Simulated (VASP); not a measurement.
## CoPtO2: single point with PBEsol

The system is CoPtO2.

```xyz
4
Lattice="1.4123 0.8154 5.9394 -1.4123 0.8154 5.9394 0.0000 -1.6307 5.9394" Properties=species:S:1:pos:R:3 pbc="T T T"
Pt    0.0000    0.0000    0.0000
Co    0.0000    0.0000    8.9091
O     0.0000    0.0000    2.0000
O     0.0000    0.0000   15.8182
```

```json
{
 "Program": "VASP 6.6.1",
 "Task": "single point",
 "Functional": "PBEsol",
 "Potentials or basis": "VASP PAW PBE potentials, release 64 (Pt_sv_GW, Co_sv, O)",
 "Cutoff": "600 eV",
 "k mesh": "11 × 11 × 11",
 "Occupations": "fermi-dirac, width 0.05 eV",
 "Spin": "no spin polarisation",
 "Dipole correction": "no",
 "Further INCAR settings": "ALGO = Normal; EDIFF = 1e-06; NBANDS = 32"
}
```

```
Pressure               : -6.4 GPa
Largest force          : 0.007 eV/Å
Band gap on the k mesh : zero (an odd number of electrons rules out a gap without spin polarisation)
```

Forces on the atoms (eV/Å):
```
Pt   0.000  0.000  0.000
Co   0.000  0.000  0.000
O    0.000  0.000  0.007
O    0.000  0.000 -0.007
```

Stress tensor (GPa, compression positive):
```
-5.61  0.00  0.00
 0.00 -5.61  0.00
 0.00  0.00 -7.90
```

Levels at points of the mesh, in eV from the Fermi level:
```tsv
k point	band 22	band 23	band 24	band 25	band 26	band 27
(0.00, 0.00, 0.00)	-1.64	-1.64	-1.51	1.83	1.83	2.69
```

Run time: 19 min on 1 thread of Intel(R) Xeon(R) Platinum 8259CL CPU @ 2.50GHz (Skylake/Cascade Lake), with other jobs on the host, peak memory 0.51 GiB.

Caveat: the cell stands under tension; the PAW data sets were made with another functional, which shifts forces and pressure a little; spin-orbit coupling is left out, which moves the levels of the heavy elements; an odd number of electrons without spin polarisation forces a metal; a magnetic or distorted state may lie lower; the run has no spin polarisation; semilocal functionals often make such compounds metallic where correlation or magnetic order opens a gap, which also shifts bond lengths. With open d or f shells a metallic result of PBEsol can be an artefact of self-interaction; +U or a hybrid may open a gap.
